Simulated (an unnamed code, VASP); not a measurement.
# One calculation of In2O3, two programs

Contents of INCAR:

```
  PREC = Accurate
  ENCUT = 600
  EDIFF = 1E-6
  ISMEAR = -1
  SIGMA = 0.01
  LREAL = Auto
  LASPH = True
  NELM = 120
  ALGO = Normal
  ISIF = 2
  LWAVE = False
  LCHARG = False
  GGA = PE
  NBANDS = 202
  GGA_COMPAT = False
```

The input KPOINTS:

```
Automatic mesh
0
Gamma
  1 1 1
```

POSCAR

```
In2O3
1.0
   -5.1442825100      5.1442825100      5.1442825100
    5.1442825100     -5.1442825100      5.1442825100
    5.1442825100      5.1442825100     -5.1442825100
In O
16 24
Direct
    0.2839120500      0.5339120500      0.7500000000
    0.7160879500      0.4660879500      0.2500000000
    0.0000000000      0.5000000000      0.0000000000
    0.0000000000      0.0000000000      0.5000000000
    0.7500000000      0.2839120500      0.5339120500
    0.2500000000      0.7160879500      0.4660879500
    0.7839120500      0.0339120500      0.7500000000
    0.2160879500      0.9660879500      0.2500000000
    0.5339120500      0.7500000000      0.2839120500
    0.7500000000      0.7839120500      0.0339120500
    0.5000000000      0.0000000000      0.0000000000
    0.5000000000      0.5000000000      0.5000000000
    0.2500000000      0.2160879500      0.9660879500
    0.4660879500      0.2500000000      0.7160879500
    0.9660879500      0.2500000000      0.2160879500
    0.0339120500      0.7500000000      0.7839120500
    0.5369998975      0.7721351775      0.5442245950
    0.7721351775      0.5442245950      0.5369998975
    0.5072246975      0.2351352800      0.9630001025
    0.7720894175      0.7278648225      0.2648647200
    0.2278648225      0.4557754050      0.4630001025
    0.2720894175      0.0072246975      0.0442245950
    0.4557754050      0.4630001025      0.2278648225
    0.9557754050      0.7279105825      0.9927753025
    0.7351352800      0.2279105825      0.2721351775
    0.9630001025      0.5072246975      0.2351352800
    0.2351352800      0.9630001025      0.5072246975
    0.0442245950      0.2720894175      0.0072246975
    0.0369998975      0.4927753025      0.7648647200
    0.7279105825      0.9927753025      0.9557754050
    0.2721351775      0.7351352800      0.2279105825
    0.9927753025      0.9557754050      0.7279105825
    0.7278648225      0.2648647200      0.7720894175
    0.2648647200      0.7720894175      0.7278648225
    0.2279105825      0.2721351775      0.7351352800
    0.4927753025      0.7648647200      0.0369998975
    0.0072246975      0.0442245950      0.2720894175
    0.7648647200      0.0369998975      0.4927753025
    0.5442245950      0.5369998975      0.7721351775
    0.4630001025      0.2278648225      0.4557754050
```

Input for the unnamed code:

```yaml
crystal:
  lattice:
    - [-5.14428251, 5.14428251, 5.14428251]
    - [5.14428251, -5.14428251, 5.14428251]
    - [5.14428251, 5.14428251, -5.14428251]
  atoms:
    - { symbol: In, position: [0.28391205, 0.53391205, 0.75] }
    - { symbol: In, position: [0.71608795, 0.46608795, 0.25] }
    - { symbol: In, position: [0.0, 0.5, 0.0] }
    - { symbol: In, position: [0.0, 0.0, 0.5] }
    - { symbol: In, position: [0.75, 0.28391205, 0.53391205] }
    - { symbol: In, position: [0.25, 0.71608795, 0.46608795] }
    - { symbol: In, position: [0.78391205, 0.03391205, 0.75] }
    - { symbol: In, position: [0.21608795, 0.96608795, 0.25] }
    - { symbol: In, position: [0.53391205, 0.75, 0.28391205] }
    - { symbol: In, position: [0.75, 0.78391205, 0.03391205] }
    - { symbol: In, position: [0.5, 0.0, 0.0] }
    - { symbol: In, position: [0.5, 0.5, 0.5] }
    - { symbol: In, position: [0.25, 0.21608795, 0.96608795] }
    - { symbol: In, position: [0.46608795, 0.25, 0.71608795] }
    - { symbol: In, position: [0.96608795, 0.25, 0.21608795] }
    - { symbol: In, position: [0.03391205, 0.75, 0.78391205] }
    - { symbol: O, position: [0.5369998975, 0.7721351775, 0.544224595] }
    - { symbol: O, position: [0.7721351775, 0.544224595, 0.5369998975] }
    - { symbol: O, position: [0.5072246975, 0.23513528, 0.9630001025] }
    - { symbol: O, position: [0.7720894175, 0.7278648225, 0.26486472] }
    - { symbol: O, position: [0.2278648225, 0.455775405, 0.4630001025] }
    - { symbol: O, position: [0.2720894175, 0.0072246975, 0.044224595] }
    - { symbol: O, position: [0.455775405, 0.4630001025, 0.2278648225] }
    - { symbol: O, position: [0.955775405, 0.7279105825, 0.9927753025] }
    - { symbol: O, position: [0.73513528, 0.2279105825, 0.2721351775] }
    - { symbol: O, position: [0.9630001025, 0.5072246975, 0.23513528] }
    - { symbol: O, position: [0.23513528, 0.9630001025, 0.5072246975] }
    - { symbol: O, position: [0.044224595, 0.2720894175, 0.0072246975] }
    - { symbol: O, position: [0.0369998975, 0.4927753025, 0.76486472] }
    - { symbol: O, position: [0.7279105825, 0.9927753025, 0.955775405] }
    - { symbol: O, position: [0.2721351775, 0.73513528, 0.2279105825] }
    - { symbol: O, position: [0.9927753025, 0.955775405, 0.7279105825] }
    - { symbol: O, position: [0.7278648225, 0.26486472, 0.7720894175] }
    - { symbol: O, position: [0.26486472, 0.7720894175, 0.7278648225] }
    - { symbol: O, position: [0.2279105825, 0.2721351775, 0.73513528] }
    - { symbol: O, position: [0.4927753025, 0.76486472, 0.0369998975] }
    - { symbol: O, position: [0.0072246975, 0.044224595, 0.2720894175] }
    - { symbol: O, position: [0.76486472, 0.0369998975, 0.4927753025] }
    - { symbol: O, position: [0.544224595, 0.5369998975, 0.7721351775] }
    - { symbol: O, position: [0.4630001025, 0.2278648225, 0.455775405] }
basis:
  ecutwfc: 420.0
  ecutrho_ratio: 4
  xc_grid: 2
  fft_grid_basis: typed
  precision: f64
kpoints:
  mp_grid: { grid: [1, 1, 1] }
hamiltonian:
  pseudopotentials: { kind: paw, paw: { folder: soft_1 } }
scf:
  max_iter: 60
  self_checks: high
  occupations: { method: fermi_dirac, width: 0.01 }
output:
  forces: true
checkpoint:
  write: "../host.s3.run"
  compress: false
  write_wavefunctions: true
  write_every: 100000
```

Alike in both runs: task single point; functional PBE; k mesh 1 × 1 × 1; occupations fermi-dirac, width 0.01 eV; no spin polarisation.

|  | VASP | unnamed code |
| --- | --- | --- |
| version | VASP 6.6.1 | unnamed code |
| potentials or method | VASP PAW PBE potentials, release 64 (In_d, O) | plane-wave PAW DFT |
| plane-wave cutoff (eV) | 600 | 420 |
| valence electrons in the cell | 352 | 352 |

The unnamed code gave:

* gap on the k mesh at the Fermi level (eV): 0.92
* rms of the force components (eV/Å): 0.009

Question: What did VASP give for the same quantities?

Answer: gap on the k mesh at the Fermi level (eV): 0.91; rms of the force components (eV/Å): 0.012.

Atom by atom the forces differ by 0.005 eV/Å (rms over components).

The k mesh is coarse, so the values compare programs but aren't converged.

Run times:

|  | unnamed code | VASP |
| --- | --- | --- |
| wall time | 4.7 s | not given |
| run on | 8 threads | 1 core |
| processor | AMD EPYC 7R43 (Zen 3) | AMD EPYC (Zen 5) |
| launch command | `dft run input.yaml --threads 8 --pin off --max-ram 18841MiB --backend cpu --events-out ev --progress --plain --runs-dir out` | `mpirun -np 1 vasp_gam > vasp.out` |

Each time is that of a single run on a host shared with other jobs, which can slow it. A time includes anything else that the run computed. The unnamed code was a development build.
